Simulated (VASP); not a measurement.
Wanted: the native input for a VASP 6.6.1 run.

- Task: single point
- Functional: r2SCAN
- Potentials or basis: VASP PAW PBE potentials, release 64 (Ga_d, N)
- Cutoff: 520 eV
- k mesh: 8 × 8 × 8
- Occupations: gaussian, width 0.05 eV
- Spin: no spin polarisation
- Dipole correction: no
- Further INCAR settings: ALGO = Normal; EDIFF = 1e-07; NBANDS = 16

GaN:

```
Ga N
1.0
     0.05324    2.23719    2.23134
     2.26324    0.06025    2.22433
     2.25041    2.21734    0.07309
Ga N
1 1
Direct
  0.06101 0.06342 0.91722
  0.68899 0.68658 0.83278
```

This cell differs from its parent crystal: atoms moved at random and the cell strained at random.

These files were run (other wordings do the same):

POSCAR

```
GaN
1.0
    0.0532394735      2.2371887773      2.2313388257
    2.2632443438      0.0602518525      2.2243264467
    2.2504050465      2.2173371010      0.0730911498
Ga N
1 1
Direct
    0.0610147814      0.0634169470     -0.0827767912
    0.6889852186      0.6865830530      0.8327767912
```

INCAR.step1

```
SYSTEM = GaN
PREC     = Accurate       ! precision mode
ENCUT    = 520            ! plane-wave cutoff, eV
ISMEAR   = 0              ! smearing method
SIGMA    = 0.05           ! smearing width, eV
LREAL    = .False.        ! projectors in reciprocal space
LASPH    = .True.         ! aspherical terms in the spheres
NELM     = 80             ! most SCF steps
NBANDS   = 16             ! bands
GGA      = PE             ! functional
ALGO     = Normal         ! electronic algorithm
EDIFF    = 1E-4           ! SCF threshold, eV
LWAVE    = .True.         ! write WAVECAR
LCHARG   = .False.        ! write CHGCAR
```

INCAR.step2

```
SYSTEM = GaN
PREC     = Accurate       ! precision mode
ENCUT    = 520            ! plane-wave cutoff, eV
EDIFF    = 1E-7           ! SCF threshold, eV
ISMEAR   = 0              ! smearing method
SIGMA    = 0.05           ! smearing width, eV
LREAL    = .False.        ! projectors in reciprocal space
LASPH    = .True.         ! aspherical terms in the spheres
NELM     = 80             ! most SCF steps
ALGO     = Normal         ! electronic algorithm
ISIF     = 2              ! what is computed and relaxed
LWAVE    = .False.        ! write WAVECAR
LCHARG   = .False.        ! write CHGCAR
METAGGA  = R2SCAN         ! meta-GGA
LMIXTAU  = .True.       
NBANDS   = 16             ! bands
ISTART   = 1
```

KPOINTS

```
Automatic mesh
0
Gamma
  8 8 8
  0 0 0
```

Potentials or basis: VASP PAW PBE potentials, release 64 (Ga_d, N).

Launch:

```sh
$ cat potpaw_PBE.64/Ga_d/POTCAR potpaw_PBE.64/N/POTCAR > POTCAR
$ cp INCAR.step1 INCAR
$ mpirun -np 1 vasp_std > vasp.out
$ cp INCAR.step2 INCAR
$ mpirun -np 1 vasp_std > vasp.out
```

Results of the run:

The pressure is 46.5 GPa, the largest force is 5.439 eV/Å and the band gap on the k mesh is 2.40 eV, direct.

Caveat: the cell differs from its parent crystal (atoms moved at random and the cell strained at random); the PAW data sets were made with another functional, which shifts forces and pressure a little.

Run time: 100 s on 1 thread of Intel(R) Xeon(R) 6975P-C (Granite Rapids), on a shared host, peak memory 0.21 GiB.
